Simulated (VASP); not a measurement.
Write the native input for VASP 6.6.1 that does the following.

| Quantity | Value |
| --- | --- |
| Task | single point |
| Functional | LDA |
| Potentials or basis | VASP PAW LDA potentials, release 64 (Nb_sv) |
| Cutoff | 500 eV |
| k mesh | 18 × 18 × 18 |
| Occupations | tetrahedron |
| Spin | no spin polarisation |
| Dipole correction | no |
| Further INCAR settings | ALGO = Normal; EDIFF = 1e-06; NBANDS = 12 |

The structure of Nb lies in POSCAR:

```
Nb
1.0
    0.0000000000      2.0130774157      2.0130774157
    2.0130774157      0.0000000000      2.0130774157
    2.0130774157      2.0130774157      0.0000000000
Nb
1
Direct
    0.0000000000      0.0000000000      0.0000000000
```

This isn't the form of Nb at room conditions, which is bcc.

These files were run (other wordings do the same):

INCAR

```
ALGO     = Normal         # electronic algorithm
EDIFF    = 1E-6           # SCF threshold, eV
ENCUT    = 500            # plane-wave cutoff, eV
GGA_COMPAT= F            
ISIF     = 2              # what is computed and relaxed
ISMEAR   = -5             # smearing method
LASPH    = T              # aspherical terms in the spheres
LCHARG   = F              # write CHGCAR
LREAL    = F              # projectors in reciprocal space
LWAVE    = F              # write WAVECAR
NBANDS   = 12             # bands
NELM     = 120            # most SCF steps
PREC     = Accurate       # precision mode
SIGMA    = 0.1            # smearing width, eV
```

KPOINTS

```
k-points
0
Gamma
  18 18 18
```

Potentials or basis: VASP PAW LDA potentials, release 64 (Nb_sv).

Command:

```sh
$ cat potpaw_LDA.64/Nb_sv/POTCAR > POTCAR
$ mpirun -np 1 vasp_std > vasp.out
```

Results of the run:

| Item | Value |
| --- | --- |
| Pressure | 17.3 GPa |
| Band gap on the k mesh | zero (an odd number of electrons rules out a gap without spin polarisation) |

Caveat: the cell stands under pressure; tetrahedron occupations give inexact forces and stress in metals.

Wall time 45 s on 1 thread of AMD EPYC (Zen 3), on a shared host, peak memory 0.13 GiB.
